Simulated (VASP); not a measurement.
Crystal: BAs.

```
B As
1.0
     0.00000    2.30529    2.30529
     2.30529    0.00000    2.30529
     2.30529    2.30529    0.00000
B As
1 1
Cartesian
  0.0000 0.0000 0.0000
  2.3053 2.3053 2.3053
```

Base run:

| Property | Result |
| --- | --- |
| Program | VASP 6.6.1 |
| Functional | r2SCAN |
| Potentials or basis | VASP PAW PBE potentials, release 64 (B, As) |
| Cutoff | 550 eV |
| k mesh | 8 × 8 × 8 |
| Occupations | fermi-dirac, width 0.02 eV |
| Spin | no spin polarisation |

Its results: band gap on the k mesh zero (bands 4 and 5 overlap by 5.31 eV); pressure 0.1 GPa.

Question: The run is repeated on the same cell with these changes: k mesh from 8 × 8 × 8 to 10 × 10 × 10. What comes out?

Answer: Band gap on the k mesh zero (bands 4 and 5 overlap by 5.16 eV); pressure -1.3 GPa.

Caveats: the structure was generated, so it needn't be the stable form of BAs; the PAW data sets were made with another functional, which shifts forces and pressure a little.

Of two timed runs behind this (r2SCAN single point; inputs of 2 atoms), the shorter took 40 s of wall time and the longer 64 s, on one MPI rank of Intel Xeon Platinum 8375C (Ice Lake). Launch command: `mpirun -np 1 vasp_std > vasp.out`. The hosts were shared with other jobs, which can slow a run.
